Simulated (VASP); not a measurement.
# MnS (Fm-3m) in VASP: settings compared, part 2 of 4

VASP 6.6.1. The steps go on from the part before.

## Step 3: Single point, PBEsol+D4, collinear spin, ferromagnetic start

This run uses another cell than the first one, of 14.45 Å³/atom.

Contents of INCAR:

```
ALGO = Normal
EDIFF = 1E-6
ENCUT = 520
GGA = PS
ISIF = 2
ISMEAR = -1
ISPIN = 2
IVDW = 13
LASPH = T
LCHARG = F
LMAXMIX = 4
LORBIT = 11
LREAL = F
LWAVE = F
MAGMOM = 4 0
NBANDS = 20
NELM = 150
PREC = Accurate
SIGMA = 0.05
```

Contents of KPOINTS:

```
k-points
0
Gamma
  9 9 9
```

Contents of POSCAR:

```
MnS
1.0
    0.0000000000      2.4356731530      2.4356731530
    2.4356731530      0.0000000000      2.4356731530
    2.4356731530      2.4356731530      0.0000000000
Mn S
1 1
Direct
    0.0000000000      0.0000000000      0.0000000000
    0.5000000000      0.5000000000      0.5000000000
```

Potentials or basis: VASP PAW PBE potentials, release 64 (Mn_pv, S).

The run is started by

```bash
$ cat potpaw_PBE.64/Mn_pv/POTCAR potpaw_PBE.64/S/POTCAR > POTCAR
$ mpirun -np 1 vasp_std > vasp.out
```

OUTCAR:

```text
EDIFF = 1E-6
   ENCUT = 520
   GGA = PS
   ISIF = 2
   ISMEAR = -1
   ISPIN = 2
   IVDW = 13
   LASPH = T
   LORBIT = 11
   LREAL = F
   NELM = 150
   PREC = Accurate

 ion  position               nearest neighbor table
   1  0.000  0.000  0.000-   2 2.44   2 2.44   2 2.44   2 2.44   2 2.44   2 2.44
   2  0.500  0.500  0.500-   1 2.44   1 2.44   1 2.44   1 2.44   1 2.44   1 2.44

  LATTYP: Found a face centered cubic cell.
 ALAT       =     4.8713463060

  Lattice vectors:

 A1 = (   0.0000000000,   2.4356731530,   2.4356731530)
 A2 = (   2.4356731530,   0.0000000000,   2.4356731530)
 A3 = (   2.4356731530,   2.4356731530,   0.0000000000)

Analysis of symmetry for initial positions (statically):
=====================================================================
 Subroutine PRICEL returns:
 Original cell was already a primitive cell.

 Routine SETGRP: Setting up the symmetry group for a
 face centered cubic supercell.

 Subroutine GETGRP returns: Found 48 space group operations
 (whereof 48 operations were pure point group operations)
 out of a pool of 48 trial point group operations.

The static configuration has the point symmetry O_h .

Analysis of symmetry for dynamics (positions and initial velocities):
=====================================================================
 Subroutine PRICEL returns:
 Original cell was already a primitive cell.

 Routine SETGRP: Setting up the symmetry group for a
 face centered cubic supercell.

 Subroutine GETGRP returns: Found 48 space group operations
 (whereof 48 operations were pure point group operations)
 out of a pool of 48 trial point group operations.

The dynamic configuration has the point symmetry O_h .

Analysis of structural, dynamic, and magnetic symmetry:
=====================================================================
 Subroutine PRICEL returns:
 Original cell was already a primitive cell.

[... 149 lines left out ...]
  ext. energy  EPLUGINS =         0.00000000
  ---------------------------------------------------
  free energy    TOTEN  =       -14.97970978 eV

  energy without entropy =      -14.97156353  energy(sigma->0) =      -14.97563666

 E-fermi :   8.8726     XC(G=0): -11.8507

 val. band max:        8.8641654620   @ k =   0.2222   0.2222   0.0000
 cond. band min:       8.9095984508   @ k =  -0.1111   0.1111   0.0000
 fundamental gap:      0.0454329887
 Fermi energy:         8.8725544830

 spin component 1

 k-point     1 :       0.0000    0.0000    0.0000
  band No.  band energies     occupation
      1     -41.2379      1.00000
      2     -41.2379      1.00000
      3     -41.2379      1.00000
      4      -7.1416      1.00000
      5       5.5218      1.00000
      6       5.5218      1.00000
[... 541 lines left out ...]
     19      24.9797      0.00000
     20      24.9797      0.00000

 [... further k-points ...]

 spin component 2

 k-point     1 :       0.0000    0.0000    0.0000
  band No.  band energies     occupation
      1     -37.4238      1.00000
      2     -37.4238      1.00000
      3     -37.4238      1.00000
      4      -6.8599      1.00000
      5       7.0529      1.00000
      6       7.0529      1.00000
[... 541 lines left out ...]
     19      25.4882      0.00000
     20      25.4882      0.00000

 [... further k-points ...]

------------------------ aborting loop because EDIFF is reached ----------------------------------------

  DFT-D4 for vdW energy calculation

  Edisp (eV):   -0.55387

  FORCE on cell =-STRESS in cart. coord.  units (eV):
  Direction    XX          YY          ZZ          XY          YZ          ZX
  --------------------------------------------------------------------------------------
  -------------------------------------------------------------------------------------
  Total       0.04262     0.04262     0.04262     0.00000     0.00000     0.00000
  in kB       2.36292     2.36292     2.36292     0.00000     0.00000     0.00000
  external pressure =        2.36 kB  Pullay stress =        0.00 kB

 VOLUME and BASIS-vectors are now :
 -----------------------------------------------------------------------------
  energy-cutoff  :      520.00
  volume of cell :       28.90
      direct lattice vectors                 reciprocal lattice vectors
     0.000000000  2.435673153  2.435673153    -0.205282059  0.205282059  0.205282059
     2.435673153  0.000000000  2.435673153     0.205282059 -0.205282059  0.205282059
     2.435673153  2.435673153  0.000000000     0.205282059  0.205282059 -0.205282059

 POSITION                                       TOTAL-FORCE (eV/Angst)
 -----------------------------------------------------------------------------------
      0.00000      0.00000      0.00000         0.000000      0.000000      0.000000
      2.43567      2.43567      2.43567        -0.000000      0.000000     -0.000000
 -----------------------------------------------------------------------------------
    total drift:                               -0.000000      0.000000      0.000000

  FREE ENERGIE OF THE ION-ELECTRON SYSTEM (eV)
  ---------------------------------------------------
  free  energy   TOTEN  =       -15.5335779987 eV

  energy  without entropy=      -15.5254317455  energy(sigma->0) =      -15.52950487

 total charge

# of ion       s       p       d       tot
------------------------------------------
    1        0.260   6.234   5.065  11.559
    2        1.322   2.405   0.000   3.727
--------------------------------------------------
tot          1.582   8.639   5.065  15.286

 magnetization (x)

# of ion       s       p       d       tot
------------------------------------------
    1        0.053   0.043   3.555   3.652
    2        0.025   0.029   0.000   0.054
--------------------------------------------------
tot          0.078   0.072   3.555   3.705
```

OSZICAR:

```text
N       E                     dE             d eps       ncg     rms          rms(c)
DAV:   1     0.154611716404E+03    0.15461E+03   -0.10070E+04  2808   0.102E+03
DAV:   2    -0.842152222981E+01   -0.16303E+03   -0.15410E+03  2976   0.296E+02
DAV:   3    -0.161140910790E+02   -0.76926E+01   -0.75840E+01  3208   0.687E+01
DAV:   4    -0.162007481684E+02   -0.86657E-01   -0.86587E-01  3160   0.743E+00
DAV:   5    -0.162017993530E+02   -0.10512E-02   -0.10512E-02  3160   0.858E-01    0.145E+01
DAV:   6    -0.152652987627E+02    0.93650E+00   -0.60849E+00  3064   0.322E+01    0.114E+01
DAV:   7    -0.149852679531E+02    0.28003E+00   -0.11144E+00  3040   0.161E+01    0.636E+00
DAV:   8    -0.149831697307E+02    0.20982E-02   -0.32870E-02  3120   0.160E+00    0.355E+00
DAV:   9    -0.149765160694E+02    0.66537E-02   -0.10708E-02  3404   0.107E+00    0.697E-01
DAV:  10    -0.149796478367E+02   -0.31318E-02   -0.52737E-03  3028   0.671E-01    0.212E-01
DAV:  11    -0.149796919500E+02   -0.44113E-04   -0.37861E-04  3380   0.170E-01    0.105E-01
DAV:  12    -0.149796942896E+02   -0.23396E-05   -0.14481E-04  3112   0.707E-02    0.651E-02
DAV:  13    -0.149797081689E+02   -0.13879E-04   -0.83240E-06  3108   0.319E-02    0.355E-02
DAV:  14    -0.149797095685E+02   -0.13996E-05   -0.27579E-06  3116   0.128E-02    0.612E-03
DAV:  15    -0.149797097845E+02   -0.21606E-06   -0.44573E-07  1564   0.554E-03
   1 F= -.15533578E+02 E0= -.15529505E+02  d E =-.814625E-02  mag=     3.9370
```

Run time: 22 s. Hardware: 1 thread of AMD EPYC 9R45 (Zen 5), shared host; peak memory 0.16 GiB.

What came out:

```yaml
Free_energy: -15.5336 eV
Pressure: 0.2 GPa
Net_moment: 3.94 μB per cell
Site_moments: Mn +3.65; S +0.05 μB
Valence_electrons_inside_the_program's_atomic_spheres: Mn 11.56; S 3.73
Dispersion_energy_per_atom: -0.277 eV
```

Caveat: the PAW data sets were made with another functional, which shifts forces and pressure a little; a cell with one magnetic atom can't hold antiferromagnetic order, which such compounds often take; semilocal functionals often make such compounds metallic where correlation or magnetic order opens a gap, which also shifts bond lengths. With open d or f shells a metallic result of PBEsol can be an artefact of self-interaction; +U or a hybrid may open a gap.

(Part 2 of 4 ends here.)
